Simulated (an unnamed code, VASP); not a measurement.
**Pd in VASP and in the unnamed code**

The input INCAR:

```
SYSTEM = Pd
PREC = Accurate ; ENCUT = 520
EDIFF = 1E-6 ; ISMEAR = 0
SIGMA = 0.1 ; LREAL = .False.
LASPH = .True. ; NELM = 100
ALGO = Fast ; ISIF = 2
LWAVE = .False. ; LCHARG = .False.
GGA = PS ; NBANDS = 11
```

File KPOINTS:

```
Automatic mesh
0
Gamma
  16 16 16
  0 0 0
```

POSCAR

```
Pd
1.0
   -1.6308484672      1.6477662108      1.5372820249
    1.6477662108     -1.6308484672      1.5372820249
    1.7098084191      1.7098084191     -1.5203642814
Pd
1
Direct
    0.0000000000      0.0000000000      0.0000000000
```

Input for the unnamed code:

```yaml
crystal:
  lattice:
    - [-1.6308484672, 1.6477662108, 1.5372820249]
    - [1.6477662108, -1.6308484672, 1.5372820249]
    - [1.7098084191, 1.7098084191, -1.5203642814]
  atoms:
    - { symbol: Pd, position: [0.0, 0.0, 0.0] }
basis:
  ecutwfc: 420
kpoints:
  mp_grid: { grid: [16, 16, 16] }
hamiltonian:
  xc: pbesol
scf:
  occupations: { method: gaussian, width: 0.1 }
output:
  forces: true
  stress: true
  eigenvalues: true
```

Alike in both runs: task single point; functional PBEsol; k mesh 16 × 16 × 16; occupations gaussian, width 0.1 eV; no spin polarisation.

|  | VASP | unnamed code |
| --- | --- | --- |
| version | VASP 6.6.1 | unnamed code |
| potentials or method | VASP PAW PBE potentials, release 64 (Pd) | scalar-relativistic, plane waves, PAW |
| plane-wave cutoff (eV) | 520 | 420 |
| valence electrons in the cell | 10 | 18 |

|  | VASP | unnamed code | unnamed code less VASP |
| --- | --- | --- | --- |
| gap on the k mesh at the Fermi level (eV) | none | none | - |
| pressure (GPa) | -20.8 | -20.7 | +0.17 |
| traceless stress, the component that is largest in VASP (GPa) | -2.52 | -2.52 | -0.006 |

VASP's potentials were made for PBE, not for PBEsol. A gap of «none» marks a metal or a gap that the smearing closes. The functional is the same, so the differences come from potentials, cutoffs and numerics. VASP's potentials hold 10 valence electrons a cell and the unnamed code's 18, so a difference there can come from the potentials and not from the codes.

How long it took:

- unnamed code: 28 s of wall time on 1 thread (processor not recorded), started by `dft run input.yaml --threads 1 --pin off --max-ram 1331MiB --backend cpu --events-out ev --progress --plain --runs-dir out`.

Each time is that of a single run on a host shared with other jobs, which can slow it. A time includes anything else that the run computed. The unnamed code was a development build.
